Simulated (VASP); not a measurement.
# Co (P6_3/mmc) in VASP: single point with PBEsol

Aim: the single point of Co with PBEsol.

All numbers are computed with VASP 6.6.1; they aren't measurements. Logs are shortened: lines on timing, memory, paths and dates and some standing lists are left out, and cuts for length are marked.

### Step 1. The cell of the first run

Symmetry: P6_3/mmc, No. 194, hexagonal system. Conventional cell: a = 2.456 Å, b = 2.456 Å, c = 3.970 Å, α = 90.00°, β = 90.00°, γ = 120.00°. Within 3.2 Å of Co (site symmetry -6m2) lie 12 Co at 2.44 to 2.46 Å.

### Step 2. Single point, PBEsol, collinear spin, ferromagnetic start

File INCAR:

```
PREC = Accurate
ENCUT = 520
EDIFF = 1E-7
ISMEAR = 0
SIGMA = 0.1
LREAL = F
LASPH = T
NELM = 150
ALGO = Fast
ISIF = 2
LWAVE = F
LCHARG = F
ISPIN = 2
MAGMOM = 1.8 1.8
LORBIT = 11
LMAXMIX = 4
GGA = PS
NBANDS = 20
```

File KPOINTS:

```
regular mesh
0
Gamma
  18 18 10
```

File POSCAR:

```
Co
1.0
    2.4561478103      0.0000000000      0.0000000000
   -1.2280739052      2.1270863991      0.0000000000
    0.0000000000      0.0000000000      3.9698178334
Co
2
Direct
    0.3333333333      0.6666666667      0.2500000000
    0.6666666667      0.3333333333      0.7500000000
```

Potentials or basis: VASP PAW PBE potentials, release 64 (Co).

Started as:

```console
cat potpaw_PBE.64/Co/POTCAR > POTCAR
mpirun -np 1 vasp_std > vasp.out
```

OUTCAR:

```text
PREC = Accurate
   ENCUT = 520
   EDIFF = 1E-7
   ISMEAR = 0
   LREAL = F
   LASPH = T
   NELM = 150
   ISIF = 2
   ISPIN = 2
   LORBIT = 11
   GGA = PS

 ion  position               nearest neighbor table
   1  0.333  0.667  0.250-   2 2.44   2 2.44   2 2.44   2 2.44   2 2.44   2 2.44
   2  0.667  0.333  0.750-   1 2.44   1 2.44   1 2.44   1 2.44   1 2.44   1 2.44

  LATTYP: Found a hexagonal cell.
 ALAT       =     2.4561478103
 C/A-ratio  =     1.6162780663

  Lattice vectors:

 A1 = (   2.4561478103,   0.0000000000,   0.0000000000)
 A2 = (  -1.2280739052,   2.1270863991,   0.0000000000)
 A3 = (   0.0000000000,   0.0000000000,   3.9698178334)

Analysis of symmetry for initial positions (statically):
=====================================================================
 Subroutine PRICEL returns:
 Original cell was already a primitive cell.

 Routine SETGRP: Setting up the symmetry group for a
 hexagonal supercell.

 Subroutine GETGRP returns: Found 24 space group operations
 (whereof 12 operations were pure point group operations)
 out of a pool of 24 trial point group operations.

The static configuration has the point symmetry D_3d.
 The point group associated with its full space group is D_6h.

Analysis of symmetry for dynamics (positions and initial velocities):
=====================================================================
 Subroutine PRICEL returns:
 Original cell was already a primitive cell.

 Routine SETGRP: Setting up the symmetry group for a
 hexagonal supercell.

 Subroutine GETGRP returns: Found 24 space group operations
 (whereof 12 operations were pure point group operations)
 out of a pool of 24 trial point group operations.

The dynamic configuration has the point symmetry D_3d.
 The point group associated with its full space group is D_6h.

Analysis of structural, dynamic, and magnetic symmetry:
=====================================================================
 Subroutine PRICEL returns:
 Original cell was already a primitive cell.

 Routine SETGRP: Setting up the symmetry group for a
 hexagonal supercell.

 Subroutine GETGRP returns: Found 24 space group operations
 (whereof 12 operations were pure point group operations)
 out of a pool of 24 trial point group operations.

The overall configuration has the point symmetry D_3d.
 The point group associated with its full space group is D_6h.

 Subroutine INISYM returns: Found 24 space group operations
 (whereof 12 operations are pure point group operations),
 and found     1 'primitive' translations

----------------------------------------------------------------------------------------

                                     Primitive cell

  volume of cell :      20.7401

  direct lattice vectors                    reciprocal lattice vectors
     2.456147810  0.000000000  0.000000000     0.407141621  0.235063324  0.000000000
    -1.228073905  2.127086399  0.000000000     0.000000000  0.470126649  0.000000000
     0.000000000  0.000000000  3.969817833     0.000000000  0.000000000  0.251900727

  length of vectors
     2.456147810  2.456147810  3.969817833     0.470126649  0.470126649  0.251900727

  position of ions in fractional coordinates (direct lattice)
     0.333333333  0.666666667  0.250000000
     0.666666667  0.333333333  0.750000000

  ion indices of the primitive-cell ions
   primitive index   ion index
                 1           1
                 2           2

----------------------------------------------------------------------------------------

 KPOINTS: regular mesh

Automatic generation of k-mesh.
 Grid dimensions read from file:
 generate k-points for:   18   18   10

 Generating k-lattice:

  Cartesian coordinates                     Fractional coordinates (reciprocal lattice)
     0.022618979  0.013059074  0.000000000     0.055555556  0.000000000  0.000000000
     0.000000000  0.026118147  0.000000000     0.000000000  0.055555556  0.000000000
     0.000000000  0.000000000  0.025190073     0.000000000  0.000000000  0.100000000

  Length of vectors
     0.026118147  0.026118147  0.025190073

  Shift w.r.t. Gamma in fractional coordinates (k-lattice)
     0.000000000  0.000000000  0.000000000

 Subroutine IBZKPT returns following result:
 ===========================================

 Found    222 irreducible k-points:

 Following reciprocal coordinates:
            Coordinates               Weight
  0.000000  0.000000  0.000000      1.000000
  0.055556  0.000000  0.000000      6.000000
  0.111111  0.000000  0.000000      6.000000
  0.166667  0.000000  0.000000      6.000000
  0.222222 -0.000000  0.000000      6.000000
  0.277778  0.000000  0.000000      6.000000
[... 16 lines left out ...]
  0.333333  0.111111  0.000000     12.000000
  0.388889  0.111111  0.000000     12.000000
 [... further k-points ...]
   k-points           NKPTS =    222   k-points in BZ     NKDIM =    222   number of bands    NBANDS=     20
   number of dos      NEDOS =    301   number of ions     NIONS =      2
   total plane-waves  NPLWV =   9720
   dimension x,y,z NGX =    18 NGY =   18 NGZ =   30
   dimension x,y,z NGXF=    36 NGYF=   36 NGZF=   60
   ions per type =               2
   NGX,Y,Z   is equivalent  to a cutoff of  12.18, 12.18, 12.56 a.u.
   NGXF,Y,Z  is equivalent  to a cutoff of  24.37, 24.37, 25.13 a.u.
 SYSTEM =  unknown system
   PREC   = accura    normal or accurate (medium, high low for compatibility)
   ISTART =      0    job   : 0-new  1-cont  2-samecut
   ICHARG =      2    charge: 1-file 2-atom 10-const
   ISPIN  =      2    spin polarized calculation?
   LNONCOLLINEAR =      F non collinear calculations
   LSORBIT =      F    spin-orbit coupling
   LASPH  =      T    aspherical Exc in radial PAW
   ENCUT  =  520.0 eV  38.22 Ry    6.18 a.u.   4.57  4.57  7.38*2*pi/ulx,y,z
   NELM   =    150;   NELMIN=  2; NELMDL= -5     # of ELM steps
   EDIFF  = 0.1E-06   stopping-criterion for ELM
   LREAL  =      F    real-space projection
   EDIFFG = 0.1E-05   stopping-criterion for IOM
   NSW    =      0    number of steps for IOM
   IBRION =     -1    ionic relax: 0-MD 1-quasi-New 2-CG
   NFREE  =      0    steps in history (QN), initial steepest desc. (CG)
   ISIF   =      2    stress and relaxation
   ISYM   =      2    0-nonsym 1-usesym 2-fastsym
   POTIM  = 0.5000    time-step for ionic-motion
   TEBEG  =    0.0;   TEEND  =   0.0 temperature during run
   PSTRESS=    0.0 pullay stress
   NELECT =      18.0000    total number of electrons
   NUPDOWN=      -1.0000    fix difference up-down
   EMIN   =  10.00;   EMAX   =-10.00  energy-range for DOS
   EFERMI =   0.00;   METHOD = LEGACY
   ISMEAR =     0;   SIGMA  =   0.10  broadening in eV -4-tet -1-fermi 0-gaus
   EFERMI_NEDOS =   21; number of points for ismear=-14 and -15
   IALGO  =     68    algorithm
   IMIX   =      4    mixing-type and parameters
     AMIX     =   0.40;   BMIX     =  1.00
     AMIX_MAG =   1.60;   BMIX_MAG =  1.00
  volume/ion in A,a.u.               =      10.37        69.98
  Fermi-wavevector in a.u.,A,eV,Ry     =   1.561573  2.950945 33.177942  2.438510
  Thomas-Fermi vector in A             =   2.664618
   LORBIT       =     11    0 simple, 1 ext, 2 COOP (PROOUT), +10 PAW based schemes
   GGA     = PS    functional components
   LHFCALC =     F    Hartree Fock is set to
   AEXX    =    0.0000 exact exchange contribution
   IVDW    =     0    specifies the selected vdW correction
   LEPSILON=     F    determine dielectric tensor
   LRPA    =     F    only Hartree local field effects (RPA)
 spin polarized calculation
 RMM-DIIS sequential band-by-band and
 Gauss-broadening in eV      SIGMA  =   0.10
  energy-cutoff  :      520.00
  volume of cell :       20.74
 maximum number of plane-waves:       576
   NGX =  9   NGY =  9   NGZ = 15

 number of electron      17.9999973 magnetization       3.1367082

 Free energy of the ion-electron system (eV)
  ---------------------------------------------------
  ext. energy  EPLUGINS =         0.00000000
  ---------------------------------------------------
  free energy    TOTEN  =       -15.47838783 eV

  energy without entropy =      -15.46983773  energy(sigma->0) =      -15.47411278

 E-fermi :  10.7155     XC(G=0): -13.8483

 val. band max:       10.7147440267   @ k =   0.2222   0.1667   0.4000
 cond. band min:      10.7167248871   @ k =   0.2222   0.2222   0.4000
 fundamental gap:      0.0019808605
 Fermi energy:        10.7154684358

 spin component 1

 k-point     1 :       0.0000    0.0000    0.0000
  band No.  band energies     occupation
      1       1.4838      1.00000
      2       5.3643      1.00000
      3       8.0724      1.00000
      4       8.0927      1.00000
      5       8.0927      1.00000
      6       8.4325      1.00000
[... 12 lines left out ...]
     19      37.3412      0.00000
     20      37.3412      0.00000
[... 507 lines left out ...]
 k-point    24 :       0.3889    0.1111    0.0000
  band No.  band energies     occupation
      1       5.8592      1.00000
      2       6.0356      1.00000
      3       6.1598      1.00000
      4       7.6913      1.00000
      5       7.8568      1.00000
      6       8.1659      1.00000
[... 12 lines left out ...]
     19      33.9620      0.00000
     20      36.3819      0.00000

 [... further k-points ...]

 spin component 2

 k-point     1 :       0.0000    0.0000    0.0000
  band No.  band energies     occupation
      1       1.5475      1.00000
      2       6.2969      1.00000
      3       9.6494      1.00000
      4       9.6704      1.00000
      5       9.6704      1.00000
      6      10.0633      1.00000
[... 12 lines left out ...]
     19      37.6868      0.00000
     20      37.6868      0.00000
[... 507 lines left out ...]
 k-point    24 :       0.3889    0.1111    0.0000
  band No.  band energies     occupation
      1       6.6361      1.00000
      2       7.2063      1.00000
      3       7.3501      1.00000
      4       8.5078      1.00000
      5       9.3933      1.00000
      6       9.6225      1.00000
[... 12 lines left out ...]
     19      34.3087      0.00000
     20      36.7910      0.00000

 [... further k-points ...]

------------------------ aborting loop because EDIFF is reached ----------------------------------------

  FORCE on cell =-STRESS in cart. coord.  units (eV):
  Direction    XX          YY          ZZ          XY          YZ          ZX
  --------------------------------------------------------------------------------------
  -------------------------------------------------------------------------------------
  Total       -0.0979473     -0.0979473     -0.1245781      0.0000000     -0.0000000      0.0000000
  in kB       -7.5664603     -7.5664603     -9.6237010      0.0000000     -0.0000000      0.0000000
  external PRESSURE =      -8.2522072 kB  Pullay stress =       0.0000000 kB

 VOLUME and BASIS-vectors are now :
 -----------------------------------------------------------------------------
  energy-cutoff  :      520.00
  volume of cell :       20.74
      direct lattice vectors                 reciprocal lattice vectors
     2.456147810  0.000000000  0.000000000     0.407141621  0.235063324  0.000000000
    -1.228073905  2.127086399  0.000000000     0.000000000  0.470126649  0.000000000
     0.000000000  0.000000000  3.969817833     0.000000000  0.000000000  0.251900727

 POSITION                                       TOTAL-FORCE (eV/Angst)
 -----------------------------------------------------------------------------------
     -0.00000      1.41806      0.99245        -0.000000      0.000000      0.000000
      1.22807      0.70903      2.97736         0.000000     -0.000000      0.000000
 -----------------------------------------------------------------------------------
    total drift:                               -0.000000      0.000000     -0.000000

  FREE ENERGIE OF THE ION-ELECTRON SYSTEM (eV)
  ---------------------------------------------------
  free  energy   TOTEN  =       -15.4783878307 eV

  energy  without entropy=      -15.4698377334  energy(sigma->0) =      -15.47411278

 total charge

# of ion       s       p       d       tot
------------------------------------------
    1        0.508   0.565   7.290   8.363
    2        0.508   0.565   7.290   8.363
--------------------------------------------------
tot          1.016   1.130  14.580  16.727

 magnetization (x)

# of ion       s       p       d       tot
------------------------------------------
    1       -0.015  -0.053   1.644   1.576
    2       -0.015  -0.053   1.644   1.576
--------------------------------------------------
tot         -0.031  -0.105   3.288   3.152
```

Run time: 2.9 min. Hardware: 1 thread of Intel Xeon 8259CL, shared host; peak memory 0.24 GiB.

Results:

```
Free energy                                           : -15.4784 eV
Pressure                                              : -0.8 GPa
Net moment                                            : 3.14 μB per cell
Site moments                                          : Co +1.58 μB
Valence electrons inside the program's atomic spheres : Co 8.36
```

Stress tensor (GPa, compression positive):
```
-0.76  0.00  0.00
 0.00 -0.76  0.00
 0.00  0.00 -0.96
```

Caveat: the PAW data sets were made with another functional, which shifts forces and pressure a little.
